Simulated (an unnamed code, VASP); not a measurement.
**One calculation of Rh, two programs**

```
CELL_PARAMETERS angstrom
0.00000 1.91492 1.91492
1.91492 0.00000 1.91492
1.91492 1.91492 0.00000
ATOMIC_POSITIONS crystal
Rh 0.00000 0.00000 0.00000
```

Alike in both runs: functional PBE; k mesh 24 × 24 × 24; occupations gaussian, width 0.1 eV; no spin polarisation.

The unnamed code relaxed the structure, and its values are those at the end. VASP's run is a single point on that final structure, the one shown.

```csv
,VASP,unnamed code
version,VASP 6.6.1,unnamed code
potentials or method,"VASP PAW PBE potentials, release 64 (Rh_pv)","scalar-relativistic, plane waves, PAW"
plane-wave cutoff (eV),520,420
valence electrons in the cell,15,17
```

|  | VASP | unnamed code | unnamed code less VASP |
| --- | --- | --- | --- |
| gap on the k mesh at the Fermi level (eV) | none | none | - |
| pressure (GPa) | 0.0 | 0.0 | -0.02 |

A gap of «none» marks a metal or a gap that the smearing closes. With one functional, cell and mesh, what is left measures potentials, basis and numerics. VASP's potentials hold 15 valence electrons a cell and the unnamed code's 17, so a difference there can come from the potentials and not from the codes.
